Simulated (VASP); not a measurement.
# H2C5 in VASP: relaxation of the atoms with PBE

Aim: the relaxation of the atoms of H2C5 with PBE.

Program: VASP 6.6.1. These are calculated values, not measurements. Logs are shortened: lines on timing, memory, paths and dates and some standing lists are left out, and cuts for length are marked.

### Step 1. The cell of the first run

The cell holds a slab with vacuum, 56 atoms: a = 5.049 Å, b = 10.097 Å, c = 16.165 Å, α = 90.00°, β = 90.00°, γ = 90.00°.

### Step 2. Relaxation of the atoms, PBE

INCAR reads:

```
ALGO = Normal
EDIFF = 1E-6
EDIFFG = -0.08
ENCUT = 520
GGA = PE
IBRION = 2
ISIF = 2
ISMEAR = -1
LASPH = True
LCHARG = False
LREAL = Auto
LUSENCCL = False
LWAVE = False
NELM = 80
NSW = 45
PREC = Accurate
SIGMA = 0.02
```

KPOINTS reads:

```
k-points
0
Gamma
  2 1 1
```

POSCAR reads:

```
H2C5
1.0
    5.0487420000      0.0000000000      0.0000000000
    0.0000000000     10.0974850000      0.0000000000
    0.0000000000      0.0000000000     16.1647000000
H C
16 40
Selective dynamics
Direct
    0.4277868000      0.0000000000      0.0618632000  F F F
    0.0722132000      0.0000000000      0.0618632000  F F F
    0.9277868000      0.0000000000      0.0618632000  F F F
    0.5722132000      0.0000000000      0.0618632000  F F F
    0.4277868000      0.2500000000      0.0618632000  F F F
    0.0722132000      0.2500000000      0.0618632000  F F F
    0.9277868000      0.2500000000      0.0618632000  F F F
    0.5722132000      0.2500000000      0.0618632000  F F F
    0.4277868000      0.5000000000      0.0618632000  F F F
    0.0722132000      0.5000000000      0.0618632000  F F F
    0.9277868000      0.5000000000      0.0618632000  F F F
    0.5722132000      0.5000000000      0.0618632000  F F F
    0.4277868000      0.7500000000      0.0618632000  F F F
    0.0722132000      0.7500000000      0.0618632000  F F F
    0.9277868000      0.7500000000      0.0618632000  F F F
    0.5722132000      0.7500000000      0.0618632000  F F F
    0.2500000000      0.0000000000      0.1011278000  F F F
    0.7500000000      0.0000000000      0.1011278000  F F F
    0.2500000000      0.2500000000      0.1011278000  F F F
    0.7500000000      0.2500000000      0.1011278000  F F F
    0.2500000000      0.5000000000      0.1011278000  F F F
    0.7500000000      0.5000000000      0.1011278000  F F F
    0.2500000000      0.7500000000      0.1011278000  F F F
    0.7500000000      0.7500000000      0.1011278000  F F F
    0.2500000000      0.1250000000      0.1563407000  F F F
    0.7500000000      0.1250000000      0.1563407000  F F F
    0.2500000000      0.3750000000      0.1563407000  F F F
    0.7500000000      0.3750000000      0.1563407000  F F F
    0.2500000000      0.6250000000      0.1563407000  F F F
    0.7500000000      0.6250000000      0.1563407000  F F F
    0.2500000000      0.8750000000      0.1563407000  F F F
    0.7500000000      0.8750000000      0.1563407000  F F F
    0.0000000000      0.1250000000      0.2115536000  T T T
    0.5000000000      0.1250000000      0.2115536000  T T T
    0.0000000000      0.3750000000      0.2115536000  T T T
    0.5000000000      0.3750000000      0.2115536000  T T T
    0.0000000000      0.6250000000      0.2115536000  T T T
    0.5000000000      0.6250000000      0.2115536000  T T T
    0.0000000000      0.8750000000      0.2115536000  T T T
    0.5000000000      0.8750000000      0.2115536000  T T T
    0.0000000000      0.0000000000      0.2667665000  T T T
    0.5000000000      0.0000000000      0.2667665000  T T T
    0.0000000000      0.2500000000      0.2667665000  T T T
    0.5000000000      0.2500000000      0.2667665000  T T T
    0.0000000000      0.5000000000      0.2667665000  T T T
    0.5000000000      0.5000000000      0.2667665000  T T T
    0.0000000000      0.7500000000      0.2667665000  T T T
    0.5000000000      0.7500000000      0.2667665000  T T T
    0.2500000000      0.0484534000      0.3195048000  T T T
    0.7500000000      0.0484534000      0.3195048000  T T T
    0.2500000000      0.2015466000      0.2972341000  T T T
    0.7500000000      0.2015466000      0.2972341000  T T T
    0.2500000000      0.5484534000      0.3195048000  T T T
    0.7500000000      0.5484534000      0.3195048000  T T T
    0.2500000000      0.7015466000      0.2972341000  T T T
    0.7500000000      0.7015466000      0.2972341000  T T T
```

Potentials or basis: VASP PAW PBE potentials, release 64 (H, C).

On the command line:

```bash
$ cat potpaw_PBE.64/H/POTCAR potpaw_PBE.64/C/POTCAR > POTCAR
$ mpirun -np 1 vasp_std > vasp.out
```

OUTCAR:

```text
EDIFF = 1E-6
   EDIFFG = -0.08
   ENCUT = 520
   GGA = PE
   IBRION = 2
   ISIF = 2
   ISMEAR = -1
   LASPH = True
   LREAL = Auto
   NELM = 80
   NSW = 45
   PREC = Accurate

 ion  position               nearest neighbor table
   1  0.428  0.000  0.062-   4 0.73  17 1.10
   2  0.072  0.000  0.062-   3 0.73  17 1.10
   3  0.928  0.000  0.062-   2 0.73  18 1.10
   4  0.572  0.000  0.062-   1 0.73  18 1.10
   5  0.428  0.250  0.062-   8 0.73  19 1.10
   6  0.072  0.250  0.062-   7 0.73  19 1.10
[... 8 lines left out ...]
  15  0.928  0.750  0.062-  14 0.73  24 1.10
  16  0.572  0.750  0.062-  13 0.73  24 1.10
  17  0.250  0.000  0.101-   1 1.10   2 1.10  25 1.55  31 1.55
[... 47 lines left out ...]
 A1 = (   5.0487420000,   0.0000000000,   0.0000000000)
 A2 = (   0.0000000000,  10.0974850000,   0.0000000000)
 A3 = (   0.0000000000,   0.0000000000,  16.1647000000)

Analysis of symmetry for initial positions (statically):
=====================================================================
 Subroutine PRICEL returns following result:

  LATTYP: Found a simple orthorhombic cell.
 ALAT       =     2.5243710000
 B/A-ratio  =     2.0000001981
 C/A-ratio  =     6.4034565442
[... 12 lines left out ...]
 Subroutine GETGRP returns: Found  2 space group operations
 (whereof  2 operations were pure point group operations)
 out of a pool of  8 trial point group operations.

The static configuration has the point symmetry C_1h.

Analysis of symmetry for dynamics (positions and initial velocities):
=====================================================================
 Subroutine PRICEL returns following result:

  LATTYP: Found a simple orthorhombic cell.
 ALAT       =     2.5243710000
 B/A-ratio  =     2.0000001981
 C/A-ratio  =     6.4034565442
[... 12 lines left out ...]
 Subroutine GETGRP returns: Found  2 space group operations
 (whereof  2 operations were pure point group operations)
 out of a pool of  8 trial point group operations.

The dynamic configuration has the point symmetry C_1h.

Analysis of constrained symmetry for selective dynamics:
=====================================================================
 Subroutine PRICEL returns following result:

  LATTYP: Found a simple orthorhombic cell.
 ALAT       =     2.5243710000
 B/A-ratio  =     2.0000001981
 C/A-ratio  =     6.4034565442
[... 12 lines left out ...]
 Subroutine GETGRP returns: Found  2 space group operations
 (whereof  2 operations were pure point group operations)
 out of a pool of  8 trial point group operations.

The constrained configuration has the point symmetry C_1h.

 Subroutine INISYM returns: Found  2 space group operations
 (whereof  2 operations are pure point group operations),
 and found     4 'primitive' translations

----------------------------------------------------------------------------------------

                                     Primitive cell

  volume of cell :     206.0175

  direct lattice vectors                    reciprocal lattice vectors
     2.524371000  0.000000000  0.000000000     0.396138286  0.000000000  0.000000000
     0.000000000  5.048742500  0.000000000     0.000000000  0.198069123  0.000000000
     0.000000000  0.000000000 16.164700000     0.000000000  0.000000000  0.061863196

  length of vectors
     2.524371000  5.048742500 16.164700000     0.396138286  0.198069123  0.061863196

  position of ions in fractional coordinates (direct lattice)
     0.855573600  0.000000000  0.061863200
     0.144426400  0.000000000  0.061863200
     0.855573600  0.500000000  0.061863200
     0.144426400  0.500000000  0.061863200
     0.500000000  0.000000000  0.101127800
     0.500000000  0.500000000  0.101127800
     0.500000000  0.250000000  0.156340700
     0.500000000  0.750000000  0.156340700
     0.000000000  0.250000000  0.211553600
     0.000000000  0.750000000  0.211553600
     0.000000000  0.000000000  0.266766500
[... 52 lines left out ...]
   number of dos      NEDOS =    301   number of ions     NIONS =     56
   total plane-waves  NPLWV = 384000
   dimension x,y,z NGX =    40 NGY =   80 NGZ =  120
   dimension x,y,z NGXF=    80 NGYF=  160 NGZF=  240
   ions per type =              16  40
   NGX,Y,Z   is equivalent  to a cutoff of  13.17, 13.17, 12.34 a.u.
   NGXF,Y,Z  is equivalent  to a cutoff of  26.34, 26.34, 24.68 a.u.
 SYSTEM =  unknown system
   PREC   = accura    normal or accurate (medium, high low for compatibility)
   ISTART =      0    job   : 0-new  1-cont  2-samecut
   ICHARG =      2    charge: 1-file 2-atom 10-const
   ISPIN  =      1    spin polarized calculation?
   LNONCOLLINEAR =      F non collinear calculations
   LSORBIT =      F    spin-orbit coupling
   LASPH  =      T    aspherical Exc in radial PAW
   ENCUT  =  520.0 eV  38.22 Ry    6.18 a.u.   9.39 18.77 30.06*2*pi/ulx,y,z
   NELM   =     80;   NELMIN=  2; NELMDL= -5     # of ELM steps
   EDIFF  = 0.1E-05   stopping-criterion for ELM
   LREAL  =      T    real-space projection
   EDIFFG = -.8E-01   stopping-criterion for IOM
   NSW    =     45    number of steps for IOM
   IBRION =      2    ionic relax: 0-MD 1-quasi-New 2-CG
   NFREE  =      1    steps in history (QN), initial steepest desc. (CG)
   ISIF   =      2    stress and relaxation
   ISYM   =      2    0-nonsym 1-usesym 2-fastsym
   POTIM  = 0.5000    time-step for ionic-motion
   TEBEG  =    0.0;   TEEND  =   0.0 temperature during run
   PSTRESS=    0.0 pullay stress
   NELECT =     176.0000    total number of electrons
   NUPDOWN=      -1.0000    fix difference up-down
   EMIN   =  10.00;   EMAX   =-10.00  energy-range for DOS
   EFERMI =   0.00;   METHOD = LEGACY
   ISMEAR =    -1;   SIGMA  =   0.02  broadening in eV -4-tet -1-fermi 0-gaus
   EFERMI_NEDOS =   21; number of points for ismear=-14 and -15
   IALGO  =     38    algorithm
   IMIX   =      4    mixing-type and parameters
     AMIX     =   0.40;   BMIX     =  1.00
     AMIX_MAG =   1.60;   BMIX_MAG =  1.00
  volume/ion in A,a.u.               =      14.72        99.31
  Fermi-wavevector in a.u.,A,eV,Ry     =   0.978568  1.849226 13.028877  0.957595
  Thomas-Fermi vector in A             =   2.109354
   LORBIT       =      0    0 simple, 1 ext, 2 COOP (PROOUT), +10 PAW based schemes
   GGA     = PE    functional components
   LHFCALC =     F    Hartree Fock is set to
   AEXX    =    0.0000 exact exchange contribution
   IVDW    =     0    specifies the selected vdW correction
   LEPSILON=     F    determine dielectric tensor
   LRPA    =     F    only Hartree local field effects (RPA)
 conjugate gradient relaxation of ions
 non-spin polarized calculation
  energy-cutoff  :      520.00
  volume of cell :      824.07
 maximum number of plane-waves:     22199
 NGX is ok and might be reduce to    40

--------------------------------------- Ionic step        1  -------------------------------------------

 number of electron     176.0000015 magnetization

 Free energy of the ion-electron system (eV)
  ---------------------------------------------------
  ext. energy  EPLUGINS =         0.00000000
  ---------------------------------------------------
  free energy    TOTEN  =      -371.32881985 eV

  energy without entropy =     -371.32741601  energy(sigma->0) =     -371.32811793

------------------------ aborting loop because EDIFF is reached ----------------------------------------

  FORCE on cell =-STRESS in cart. coord.  units (eV):
  Direction    XX          YY          ZZ          XY          YZ          ZX
  --------------------------------------------------------------------------------------
  -------------------------------------------------------------------------------------
  Total      165.2078515    -31.0348391     10.1838716      0.0000000      2.3045282      0.0000000
  in kB      321.2012464    -60.3387123     19.7997386      0.0000000      4.4805215      0.0000000
  external PRESSURE =      93.5540909 kB  Pullay stress =       0.0000000 kB
[... 251 lines left out ...]
  FREE ENERGIE OF THE ION-ELECTRON SYSTEM (eV)
  ---------------------------------------------------
  free  energy   TOTEN  =      -376.8127404350 eV

  energy  without entropy=     -376.8127404350  energy(sigma->0) =     -376.81274043

[... ionic steps 4 to 11 ...]

--------------------------------------- Ionic step       12  -------------------------------------------

 number of electron     176.0000009 magnetization

------------------------ aborting loop because EDIFF is reached ----------------------------------------
[... 175 lines left out ...]
--------------------------------------- Ionic step       14  -------------------------------------------

 number of electron     176.0000010 magnetization

 Free energy of the ion-electron system (eV)
  ---------------------------------------------------
  ext. energy  EPLUGINS =         0.00000000
  ---------------------------------------------------
  free energy    TOTEN  =      -378.29936236 eV

  energy without entropy =     -378.29936236  energy(sigma->0) =     -378.29936236

 E-fermi :   0.8027     XC(G=0):  -5.1628

 val. band max:        0.3869449079   @ k =   0.0000   0.0000   0.0000
 cond. band min:       1.2188112015   @ k =   0.0000   0.0000   0.0000
 fundamental gap:      0.8318662936
 Fermi energy:         0.8027241288

 k-point     1 :       0.0000    0.0000    0.0000
  band No.  band energies     occupation
      1     -21.0278      2.00000
      2     -20.5770      2.00000
      3     -18.9329      2.00000
      4     -18.8039      2.00000
      5     -18.0670      2.00000
      6     -16.7601      2.00000
[... 92 lines left out ...]
     99       4.2278      0.00000
    100       4.3134      0.00000

 k-point     2 :       0.5000    0.0000    0.0000
  band No.  band energies     occupation
      1     -19.8873      2.00000
      2     -19.8873      2.00000
      3     -19.4444      2.00000
      4     -19.4444      2.00000
      5     -17.7997      2.00000
      6     -17.7997      2.00000
[... 92 lines left out ...]
     99       5.0217      0.00000
    100       5.0217      0.00000
 [bands above 100 left out]

------------------------ aborting loop because EDIFF is reached ----------------------------------------

  FORCE on cell =-STRESS in cart. coord.  units (eV):
  Direction    XX          YY          ZZ          XY          YZ          ZX
  --------------------------------------------------------------------------------------
  -------------------------------------------------------------------------------------
  Total      163.4620994    -12.3092847     -8.3922581      0.0000000     -0.2569461      0.0000000
  in kB      317.8071115    -23.9320199    -16.3164385      0.0000000     -0.4995611      0.0000000
  external PRESSURE =      92.5195510 kB  Pullay stress =       0.0000000 kB
[... 71 lines left out ...]
  FREE ENERGIE OF THE ION-ELECTRON SYSTEM (eV)
  ---------------------------------------------------
  free  energy   TOTEN  =      -378.2993623563 eV

  energy  without entropy=     -378.2993623555  energy(sigma->0) =     -378.29936236

 reached required accuracy - stopping structural energy minimisation
```

Run time: 8.4 min. Hardware: 1 × NVIDIA H100 80GB with 1 thread of Intel Xeon 8481C, shared host; peak memory 1.5 GiB.

What came out:

- Free energy: -378.2994 eV
- Energy gained by relaxing: 124.5 meV/atom
- Ionic steps: 14
- Band gap on the k mesh: 0.83 eV

Step by step:
```csv
step,energy change (eV),largest force on free atoms (eV/Å),pressure (GPa)
1,0.0000,6.8687,9.36
2,2.2152,12.3856,13.01
3,-5.4839,3.6687,9.47
4,-5.9843,3.1878,11.24
5,-6.6088,1.3167,10.32
6,-6.7364,1.6603,9.45
7,-6.8592,0.8947,9.78
8,-6.9050,0.8564,9.44
9,-6.9359,0.4866,9.56
10,-6.9582,0.2757,9.37
11,-6.9611,0.1900,9.41
12,-6.9681,0.0950,9.35
13,-6.9682,0.0949,9.35
14,-6.9705,0.0632,9.25
```

Final structure:
```xyz
56
Lattice="5.0487 0.0000 0.0000 0.0000 10.0975 0.0000 0.0000 0.0000 16.1647" Properties=species:S:1:pos:R:3 pbc="T T T"
H     2.1598    0.0000    1.0000
H     0.3646    0.0000    1.0000
H     4.6842    0.0000    1.0000
H     2.8890    0.0000    1.0000
H     2.1598    2.5244    1.0000
H     0.3646    2.5244    1.0000
H     4.6842    2.5244    1.0000
H     2.8890    2.5244    1.0000
H     2.1598    5.0487    1.0000
H     0.3646    5.0487    1.0000
H     4.6842    5.0487    1.0000
H     2.8890    5.0487    1.0000
H     2.1598    7.5731    1.0000
H     0.3646    7.5731    1.0000
H     4.6842    7.5731    1.0000
H     2.8890    7.5731    1.0000
C     1.2622    0.0000    1.6347
C     3.7866    0.0000    1.6347
C     1.2622    2.5244    1.6347
C     3.7866    2.5244    1.6347
C     1.2622    5.0487    1.6347
C     3.7866    5.0487    1.6347
C     1.2622    7.5731    1.6347
C     3.7866    7.5731    1.6347
C     1.2622    1.2622    2.5272
C     3.7866    1.2622    2.5272
C     1.2622    3.7866    2.5272
C     3.7866    3.7866    2.5272
C     1.2622    6.3109    2.5272
C     3.7866    6.3109    2.5272
C     1.2622    8.8353    2.5272
C     3.7866    8.8353    2.5272
C     0.0000    1.2642    3.3303
C     2.5244    1.2642    3.3303
C     0.0000    3.7877    3.5206
C     2.5244    3.7877    3.5206
C     0.0000    6.3129    3.3303
C     2.5244    6.3129    3.3303
C     0.0000    8.8364    3.5206
C     2.5244    8.8364    3.5206
C     0.0000    0.0865    4.3586
C     2.5244    0.0865    4.3586
C     0.0000    2.4417    4.3600
C     2.5244    2.4417    4.3600
C     0.0000    5.1353    4.3586
C     2.5244    5.1353    4.3586
C     0.0000    7.4905    4.3600
C     2.5244    7.4905    4.3600
C     1.2622    0.5710    5.0409
C     3.7866    0.5710    5.0409
C     1.2622    1.9564    5.0437
C     3.7866    1.9564    5.0437
C     1.2622    5.6197    5.0409
C     3.7866    5.6197    5.0409
C     1.2622    7.0051    5.0437
C     3.7866    7.0051    5.0437
```

Levels at points of the mesh, in eV from the valence-band top:
```csv
k point,band 86,band 87,band 88,band 89,band 90,band 91
"(0.00, 0.00, 0.00)",-0.38,-0.15,0.00,0.83,0.93,1.46
"(0.50, 0.00, 0.00)",-1.07,-0.76,-0.76,1.49,1.49,1.67
```

Caveat: the k points lie up to 0.62 Å⁻¹ apart; there is no dipole correction, which matters where the two faces differ.
